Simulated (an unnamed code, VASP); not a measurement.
NaTi2: VASP beside the unnamed code

```
Na Ti
1.0
     5.16187    0.00000    0.00000
    -2.58094    4.47031    0.00000
     0.00000    0.00000    2.61579
Na Ti
1 2
Direct
  0.00000 0.00000 0.00000
  0.33333 0.66667 0.50000
  0.66667 0.33333 0.50000
```

Alike in both runs: task relaxation of cell and atoms; functional PBE; k mesh 12 × 12 × 18; occupations gaussian, width 0.1 eV; no spin polarisation.

```csv
,VASP,unnamed code
version,VASP 6.6.1,unnamed code
potentials or method,"VASP PAW PBE potentials, release 64 (Na_pv, Ti_sv)","scalar-relativistic, plane waves, PAW"
plane-wave cutoff (eV),600,420
valence electrons in the cell,31,33
```

```tsv
	VASP	unnamed code	unnamed code less VASP
gap on the k mesh at the Fermi level, each at its own relaxed structure (eV)	none	none	-
relaxed volume (Å³/atom)	20.02	20.03	+0.007
relaxed length of the cell vector where the two differ most in proportion (Å)	2.543	2.541	-0.0019
```

A gap of «none» marks a metal or a gap that the smearing closes. VASP's potentials hold 31 valence electrons a cell and the unnamed code's 33, so a difference there can come from the potentials and not from the codes.

Run times:

|  | VASP | unnamed code |
| --- | --- | --- |
| wall time | not given | 61 s |
| run on | 1 core | 1 thread |
| processor | Intel Xeon 6975P-C | Intel Xeon 6975P-C (Granite Rapids) |
| launch command | `mpirun -np 1 vasp_std > vasp.out` | `dft run input.yaml --threads 1 --pin off --max-ram 2560MiB --backend cpu --events-out ev --progress --plain --runs-dir out` |

Each run was timed once on a shared host, so it is rough. The unnamed code's time covers its whole relaxation, of 6 steps. The unnamed code was a development build.
